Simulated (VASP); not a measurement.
# TaSb (Pm-3m) in VASP: single point with PBE+U

Aim: the single point of TaSb with PBE+U.

All numbers are computed with VASP 6.6.1; they aren't measurements. Logs are shortened: lines on timing, memory, paths and dates and some standing lists are left out, and cuts for length are marked.

### 1 The cell of the first run

The structure is cubic, space group Pm-3m (No. 221). The conventional cell has a = 3.620 Å, b = 3.620 Å, c = 3.620 Å, α = 90.00°, β = 90.00°, γ = 90.00°. Ta (site symmetry m-3m) has 8 Sb at 3.13 Å and 6 Ta at 3.62 Å within 4.1 Å. Within 4.1 Å of Sb (site symmetry m-3m) lie 8 Ta at 3.13 Å and 6 Sb at 3.62 Å.

### 2 Single point, PBE+U, collinear spin

File INCAR:

```
SYSTEM = TaSb
ALGO = Normal
EDIFF = 1E-6
ENCUT = 500
GGA = PE
GGA_COMPAT = .False.
ISIF = 2
ISMEAR = 1
ISPIN = 2
LASPH = .True.
LCHARG = .True.
LDAU = .True.
LDAUJ = 0 0
LDAUL = 2 -1
LDAUPRINT = 1
LDAUTYPE = 2
LDAUU = 4 0
LELF = .True.
LMAXMIX = 4
LORBIT = 11
LREAL = .False.
LVHAR = .True.
LWAVE = .False.
MAGMOM = 0.25 -0.25 0 0
NBANDS = 28
NELM = 200
NUPDOWN = 0.0
PREC = Accurate
SIGMA = 0.15
```

File KPOINTS:

```
k-points
0
Gamma
  2 2 1
  0 0 0
```

File POSCAR:

```
TaSb
1.0
    3.6195690000      0.0000000000      0.0000000000
    0.0000000000      3.6195690000      0.0000000000
    0.0000000000      0.0000000000      7.2391380000
Ta Sb
2 2
Direct
    0.0000000000      0.0000000000      0.0000000000
    0.0000000000      0.0000000000      0.5000000000
    0.5000000000      0.5000000000      0.2500000000
    0.5000000000      0.5000000000      0.7500000000
```

Potentials or basis: VASP PAW PBE potentials, release 64 (Ta_pv, Sb).

The run is started by

```
$ cat potpaw_PBE.64/Ta_pv/POTCAR potpaw_PBE.64/Sb/POTCAR > POTCAR
$ mpirun -np 1 vasp_std > vasp.out
```

OUTCAR:

```text
SYSTEM = TaSb
   EDIFF = 1E-6
   ENCUT = 500
   GGA = PE
   ISIF = 2
   ISMEAR = 1
   ISPIN = 2
   LASPH = .True.
   LORBIT = 11
   LREAL = .False.
   NELM = 200
   NUPDOWN = 0.0
   PREC = Accurate

 ion  position               nearest neighbor table
   1  0.000  0.000  0.000-   3 3.13   4 3.13   3 3.13   4 3.13   3 3.13   4 3.13   3 3.13   4 3.13

   2  0.000  0.000  0.500-   3 3.13   4 3.13   3 3.13   4 3.13   3 3.13   4 3.13   3 3.13   4 3.13

   3  0.500  0.500  0.250-   1 3.13   2 3.13   1 3.13   2 3.13   1 3.13   2 3.13   1 3.13   2 3.13
                             4 3.62   4 3.62
   4  0.500  0.500  0.750-   1 3.13   2 3.13   1 3.13   2 3.13   1 3.13   2 3.13   1 3.13   2 3.13
                             3 3.62   3 3.62

  LATTYP: Found a simple tetragonal cell.
 ALAT       =     3.6195690000
 C/A-ratio  =     2.0000000000

  Lattice vectors:

 A1 = (   3.6195690000,   0.0000000000,   0.0000000000)
 A2 = (   0.0000000000,   3.6195690000,   0.0000000000)
 A3 = (   0.0000000000,   0.0000000000,   7.2391380000)

Analysis of symmetry for initial positions (statically):
=====================================================================
 Subroutine PRICEL returns following result:

  LATTYP: Found a simple cubic cell.
 ALAT       =     3.6195690000
[... 12 lines left out ...]
 Subroutine GETGRP returns: Found 16 space group operations
 (whereof 16 operations were pure point group operations)
 out of a pool of 16 trial point group operations.

The static configuration has the point symmetry D_4h.

Analysis of symmetry for dynamics (positions and initial velocities):
=====================================================================
 Subroutine PRICEL returns following result:

  LATTYP: Found a simple cubic cell.
 ALAT       =     3.6195690000
[... 12 lines left out ...]
 Subroutine GETGRP returns: Found 16 space group operations
 (whereof 16 operations were pure point group operations)
 out of a pool of 16 trial point group operations.

The dynamic configuration has the point symmetry D_4h.

Analysis of structural, dynamic, and magnetic symmetry:
=====================================================================
 Subroutine PRICEL returns following result:

  LATTYP: Found a simple cubic cell.
 ALAT       =     3.6195690000
[... 12 lines left out ...]
 Subroutine GETGRP returns: Found 16 space group operations
 (whereof 16 operations were pure point group operations)
 out of a pool of 16 trial point group operations.

The overall configuration has the point symmetry D_4h.

 Subroutine INISYM returns: Found 16 space group operations
 (whereof 16 operations are pure point group operations),
 and found     2 'primitive' translations

----------------------------------------------------------------------------------------

                                     Primitive cell

  volume of cell :      47.4210

  direct lattice vectors                    reciprocal lattice vectors
     3.619569000  0.000000000  0.000000000     0.276275988  0.000000000  0.000000000
     0.000000000  3.619569000  0.000000000     0.000000000  0.276275988  0.000000000
     0.000000000  0.000000000  3.619569000     0.000000000  0.000000000  0.276275988

[... 129 lines left out ...]
  o =  0.2123  v =  0.0000  0.0000  0.0000  0.0000  0.0000  0.0000  0.1257  0.0000  0.9921 -0.0000      0.0000  0.0000  0.0000  0.0000  0.0000  0.0000  0.0000  0.0000  0.0000  0.0000
  o =  0.2125  v =  0.0000  0.0000  0.0000  0.0000  0.0000  1.0000  0.0000  0.0000  0.0000  0.0000      0.0000  0.0000  0.0000  0.0000  0.0000  0.0000  0.0000  0.0000  0.0000  0.0000
  o =  0.2125  v =  0.0000 -0.9992  0.0000  0.0407  0.0000  0.0000  0.0000  0.0000  0.0000  0.0000      0.0000  0.0000  0.0000  0.0000  0.0000  0.0000  0.0000  0.0000  0.0000  0.0000
  o =  0.2125  v =  0.0000  0.0407  0.0000  0.9992 -0.0000  0.0000  0.0000  0.0000  0.0000  0.0000      0.0000  0.0000  0.0000  0.0000  0.0000  0.0000  0.0000  0.0000  0.0000  0.0000
  o =  0.2125  v =  1.0000  0.0000  0.0000  0.0000  0.0000  0.0000  0.0000  0.0000  0.0000  0.0000      0.0000  0.0000  0.0000  0.0000  0.0000  0.0000  0.0000  0.0000  0.0000  0.0000
  o =  0.2176  v =  0.0000  0.0000  0.0000  0.0000  0.0000  0.0000 -0.0000 -1.0000  0.0000 -0.0000      0.0000  0.0000  0.0000  0.0000  0.0000  0.0000  0.0000  0.0000  0.0000  0.0000
  o =  0.2176  v =  0.0000  0.0000  0.0000  0.0000  0.0000  0.0000  0.0000 -0.0000  0.0000  1.0000      0.0000  0.0000  0.0000  0.0000  0.0000  0.0000  0.0000  0.0000  0.0000  0.0000
  o =  0.2176  v =  0.0000  0.0000 -0.0000  0.0000  1.0000  0.0000  0.0000  0.0000  0.0000  0.0000      0.0000  0.0000  0.0000  0.0000  0.0000  0.0000  0.0000  0.0000  0.0000  0.0000
  o =  0.2176  v =  0.0000 -0.0000 -1.0000  0.0000 -0.0000  0.0000  0.0000  0.0000  0.0000  0.0000      0.0000  0.0000  0.0000  0.0000  0.0000  0.0000  0.0000  0.0000  0.0000  0.0000

atom =   2  type =  1  l = 2

 onsite density matrix

spin component  1

  0.2125 -0.0000  0.0000  0.0000 -0.0000
 -0.0000  0.2123  0.0000  0.0000  0.0000
  0.0000  0.0000  0.2176  0.0000  0.0000
  0.0000  0.0000  0.0000  0.2123 -0.0000
 -0.0000  0.0000  0.0000 -0.0000  0.2176

spin component  2

  0.2125  0.0000 -0.0000 -0.0000 -0.0000
  0.0000  0.2125  0.0000 -0.0000 -0.0000
 -0.0000  0.0000  0.2176 -0.0000  0.0000
 -0.0000 -0.0000 -0.0000  0.2125 -0.0000
 -0.0000 -0.0000  0.0000 -0.0000  0.2176

 occupancies and eigenvectors

  o =  0.2123  v =  0.0000 -0.9948 -0.0000  0.1021 -0.0000  0.0000  0.0000  0.0000  0.0000  0.0000      0.0000  0.0000  0.0000  0.0000  0.0000  0.0000  0.0000  0.0000  0.0000  0.0000
  o =  0.2123  v =  0.0000 -0.1021  0.0000 -0.9948 -0.0000  0.0000  0.0000  0.0000  0.0000  0.0000      0.0000  0.0000  0.0000  0.0000  0.0000  0.0000  0.0000  0.0000  0.0000  0.0000
  o =  0.2125  v =  1.0000  0.0000  0.0000  0.0000  0.0000  0.0000  0.0000  0.0000  0.0000  0.0000      0.0000  0.0000  0.0000  0.0000  0.0000  0.0000  0.0000  0.0000  0.0000  0.0000
  o =  0.2125  v =  0.0000  0.0000  0.0000  0.0000  0.0000  0.0000 -0.9995  0.0000  0.0301 -0.0000      0.0000  0.0000  0.0000  0.0000  0.0000  0.0000  0.0000  0.0000  0.0000  0.0000
  o =  0.2125  v =  0.0000  0.0000  0.0000  0.0000  0.0000  0.0000  0.0301 -0.0000  0.9995  0.0000      0.0000  0.0000  0.0000  0.0000  0.0000  0.0000  0.0000  0.0000  0.0000  0.0000
  o =  0.2125  v =  0.0000  0.0000  0.0000  0.0000  0.0000  1.0000  0.0000  0.0000  0.0000  0.0000      0.0000  0.0000  0.0000  0.0000  0.0000  0.0000  0.0000  0.0000  0.0000  0.0000
  o =  0.2176  v =  0.0000 -0.0000  1.0000  0.0000  0.0000  0.0000  0.0000  0.0000  0.0000  0.0000      0.0000  0.0000  0.0000  0.0000  0.0000  0.0000  0.0000  0.0000  0.0000  0.0000
  o =  0.2176  v =  0.0000 -0.0000 -0.0000  0.0000  1.0000  0.0000  0.0000  0.0000  0.0000  0.0000      0.0000  0.0000  0.0000  0.0000  0.0000  0.0000  0.0000  0.0000  0.0000  0.0000
  o =  0.2176  v =  0.0000  0.0000  0.0000  0.0000  0.0000  0.0000 -0.0000  0.0000 -0.0000  1.0000      0.0000  0.0000  0.0000  0.0000  0.0000  0.0000  0.0000  0.0000  0.0000  0.0000
  o =  0.2176  v =  0.0000  0.0000  0.0000  0.0000  0.0000  0.0000 -0.0000 -1.0000 -0.0000  0.0000      0.0000  0.0000  0.0000  0.0000  0.0000  0.0000  0.0000  0.0000  0.0000  0.0000

 number of electron      32.0000005 magnetization       0.0000000

 Free energy of the ion-electron system (eV)
  ---------------------------------------------------
  ext. energy  EPLUGINS =         0.00000000
  ---------------------------------------------------
  free energy    TOTEN  =       -22.80364212 eV

  energy without entropy =      -22.74262917  energy(sigma->0) =      -22.78330447

 E-fermi :   7.8377     XC(G=0): -11.0392

 val. band max:        7.5131396456   @ k =   0.0000   0.0000   0.0000
 cond. band min:       7.8380368227   @ k =   0.5000   0.0000   0.0000
 fundamental gap:      0.3248971772
 Fermi energy:         7.8377117806

 spin component 1

 k-point     1 :       0.0000    0.0000    0.0000
  band No.  band energies     occupation
      1     -28.6061      1.00000
      2     -28.5366      1.00000
      3     -28.5364      1.00000
      4     -28.5364      1.00000
      5     -28.5299      1.00000
      6     -28.5299      1.00000
[... 82 lines left out ...]
     27      12.8881      0.00000
     28      12.8882      0.00000
 Fermi energy:         7.8377117806

 spin component 2

 k-point     1 :       0.0000    0.0000    0.0000
  band No.  band energies     occupation
      1     -28.6061      1.00000
      2     -28.5366      1.00000
      3     -28.5364      1.00000
      4     -28.5364      1.00000
      5     -28.5299      1.00000
      6     -28.5299      1.00000
[... 82 lines left out ...]
     27      12.8881      0.00000
     28      12.8882      0.00000

------------------------ aborting loop because EDIFF is reached ----------------------------------------

  FORCE on cell =-STRESS in cart. coord.  units (eV):
  Direction    XX          YY          ZZ          XY          YZ          ZX
  --------------------------------------------------------------------------------------
  -------------------------------------------------------------------------------------
  Total       -9.3735516     -9.3735516     -9.3742287      0.0000000     -0.0000000     -0.0000000
  in kB     -158.3485835   -158.3485835   -158.3600220      0.0000000     -0.0000000     -0.0000000
  external PRESSURE =    -158.3523963 kB  Pullay stress =       0.0000000 kB

 VOLUME and BASIS-vectors are now :
 -----------------------------------------------------------------------------
  energy-cutoff  :      500.00
  volume of cell :       94.84
      direct lattice vectors                 reciprocal lattice vectors
     3.619569000  0.000000000  0.000000000     0.276275988  0.000000000  0.000000000
     0.000000000  3.619569000  0.000000000     0.000000000  0.276275988  0.000000000
     0.000000000  0.000000000  7.239138000     0.000000000  0.000000000  0.138137994

 POSITION                                       TOTAL-FORCE (eV/Angst)
 -----------------------------------------------------------------------------------
      0.00000      0.00000      0.00000         0.000000      0.000000     -0.000000
      0.00000      0.00000      3.61957         0.000000      0.000000      0.000000
      1.80978      1.80978      1.80978        -0.000000     -0.000000     -0.000000
      1.80978      1.80978      5.42935        -0.000000     -0.000000     -0.000000
 -----------------------------------------------------------------------------------
    total drift:                               -0.000000     -0.000000      0.000000

  FREE ENERGIE OF THE ION-ELECTRON SYSTEM (eV)
  ---------------------------------------------------
  free  energy   TOTEN  =       -22.8036421165 eV

  energy  without entropy=      -22.7426291655  energy(sigma->0) =      -22.78330447

 total charge

# of ion       s       p       d       tot
------------------------------------------
    1        0.267   6.058   2.111   8.436
    2        0.267   6.058   2.111   8.436
    3        1.073   1.285   0.052   2.410
    4        1.073   1.285   0.052   2.410
--------------------------------------------------
tot          2.680  14.685   4.327  21.693

 magnetization (x)

# of ion       s       p       d       tot
------------------------------------------
    1        0.000   0.000   0.000   0.000
    2       -0.000  -0.000  -0.000  -0.000
    3        0.000   0.000   0.000   0.000
    4        0.000   0.000   0.000   0.000
--------------------------------------------------
tot          0.000   0.000   0.000   0.000
```

Run time: 57 s. Hardware: 1 thread of Intel Xeon 8481C, shared host; peak memory 0.22 GiB.

What came out:

| Quantity | Value |
| --- | --- |
| Free energy | -22.8036 eV |
| Pressure | -15.8 GPa |
| Net moment | 0.00 μB per cell |
| Valence electrons inside the program's atomic spheres | Ta 8.44; Sb 2.41 |

Eigenvalues of the final occupation matrices:
| site | spin | trace | eigenvalues |
| --- | --- | --- | --- |
| site 1 d | 1 | 1.07 | 0.21 0.21 0.21 0.22 0.22 |
| site 1 d | 2 | 1.07 | 0.21 0.21 0.21 0.22 0.22 |
| site 2 d | 1 | 1.07 | 0.21 0.21 0.21 0.22 0.22 |
| site 2 d | 2 | 1.07 | 0.21 0.21 0.21 0.22 0.22 |

Caveat: the k points lie up to 0.87 Å⁻¹ apart, too coarse for converged energies, forces and pressures; spin-orbit coupling is left out, which moves the levels of the heavy elements; the total moment is fixed, so each spin has its own Fermi level; the U is typed as a test and isn't derived for this compound.
